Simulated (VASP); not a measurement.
## P: elastic constants with PBEsol

P:

```xyz
2
Lattice="1.7257 0.9963 3.1297 -1.7257 0.9963 3.1297 0.0000 -1.9927 3.1297" Properties=species:S:1:pos:R:3 pbc="T T T"
P     0.0000    0.0000    7.2570
P     0.0000    0.0000    2.1321
```

```json
{"Program": "VASP 6.6.1", "Task": "elastic constants", "Functional": "PBEsol", "Potentials or basis": "VASP PAW PBE potentials, release 64 (P)", "Cutoff": "600 eV", "k mesh": "8 × 8 × 8", "Occupations": "fermi-dirac, width 0.05 eV", "Spin": "no spin polarisation", "Dipole correction": "no", "Ions in elastic constants": "relaxed", "Further INCAR settings": "ALGO = Normal; EDIFF = 1e-08; NBANDS = 12; IBRION = 6; POTIM = 0.015; NSW = 1; ISIF = 3"}
```

- Voigt bulk modulus: 49 GPa
- Highest phonon frequency at Γ: 352 cm⁻¹

Phonon frequencies in cm⁻¹ (negative: imaginary):
```tsv
q point	frequencies
(0.000, 0.000, 0.000)	0 0 0 298 298 352
```

Elastic tensor in Voigt notation (GPa, in the Cartesian axes of the cell as first typed):
```
112  22  31 -29   0   0
 22 112  31  29   0   0
 31  31  47   0   0   0
-29  29   0  65   0   0
  0   0   0   0  65 -29
  0   0   0   0 -29  45
```

Clamped-ion elastic tensor (GPa):
```
151  60  61 -30   0   0
 60 151  61  30   0   0
 61  61  70   0   0   0
-30  30   0  86   0   0
  0   0   0   0  86 -30
  0   0   0   0 -30  45
```

It took 6.9 min on 1 thread of Intel(R) Xeon(R) 6975P-C (Granite Rapids), on a shared host, peak memory 0.33 GiB.

Pressure term: the pressures along x, y and z are −1.2, −1.2 and −2.2 GPa, from OUTCAR's first "in kB" line. With IBRION = 6, VASP's tables follow a convention in which the nine constants of the upper-left block (C11, C12, …, C33) lack the cell's pressure, while stability, moduli and sound speeds follow from the slopes of stress against strain, which include it. So each of those nine had the mean of the pressures along its two axes added, and the others, such as C44, are unchanged. For a stress that isn't hydrostatic this is approximate, and the constants may still be off by about 0.98 GPa. That makes C11 112 GPa in place of 113, and the Voigt bulk modulus 49 GPa in place of 50.

Caveat: the cell is under stress, which shifts elastic constants; the PAW data sets were made with another functional, which shifts forces and pressure a little.
